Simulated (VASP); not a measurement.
AlB3P4: single point with PBE

The system is AlB3P4.

```xyz
8
Lattice="3.0066 0.0000 0.0000 0.0000 3.2086 0.0000 0.0000 0.0000 11.8584" Properties=species:S:1:pos:R:3 pbc="T T T"
Al    1.5033    1.6043    3.7205
B     0.0000    1.6043    9.6734
B     0.0000    0.0000    2.3128
B     1.5033    0.0000    8.0378
P     1.5033    1.6043    1.4675
P     0.0000    1.6043    7.7040
P     0.0000    0.0000    4.5202
P     1.5033    0.0000    9.9975
```

The cell was generated, and may not be a known phase.

* Program: VASP 6.6.1
* Task: single point
* Functional: PBE
* Potentials or basis: VASP PAW PBE potentials, release 64 (Al, B, P)
* Cutoff: 500 eV
* k mesh: 5 × 4 × 2
* Occupations: gaussian, width 0.2 eV
* Spin: no spin polarisation
* Dipole correction: no
* Further INCAR settings: ALGO = Normal; EDIFF = 1e-06; NBANDS = 26

```
Pressure               : -0.1 GPa
Largest force          : 0.046 eV/Å
Band gap on the k mesh : zero (bands 16 and 17 overlap by 3.87 eV)
```

Forces in eV/Å, atoms in the order of the input:
```
Al   0.000  0.000 -0.011
B    0.000  0.000 -0.005
B    0.000  0.000  0.031
B    0.000  0.000 -0.018
P    0.000  0.000 -0.046
P    0.000  0.000 -0.015
P    0.000  0.000  0.029
P    0.000  0.000  0.036
```

Stress tensor (GPa, compression positive):
```
-0.38  0.00  0.00
 0.00 -0.12  0.00
 0.00  0.00  0.33
```

Levels at points of the mesh, in eV from the Fermi level:
```tsv
k point	band 13	band 14	band 15	band 16	band 17	band 18	band 19	band 20
(0.00, 0.00, 0.00)	-0.85	-0.54	0.32	0.57	0.90	1.43	2.24	2.56
(0.00, 0.50, 0.00)	0.65	0.76	0.76	1.78	2.01	2.49	3.11	3.27
(0.00, 0.00, 0.50)	-0.81	-0.58	0.30	0.60	0.67	0.88	2.27	2.62
(0.00, 0.50, 0.50)	0.66	0.76	0.76	2.27	2.37	2.49	2.92	3.28
```

Run time: 28 s on 1 thread of Intel Xeon 8481C, with other jobs on the host, peak memory 0.23 GiB.

Caveat: the k points lie up to 0.49 Å⁻¹ apart, too coarse for converged energies and pressures of a metal; this functional lacks dispersion, which binds layers or chains, so the pressure and a relaxed spacing across them are unreliable.
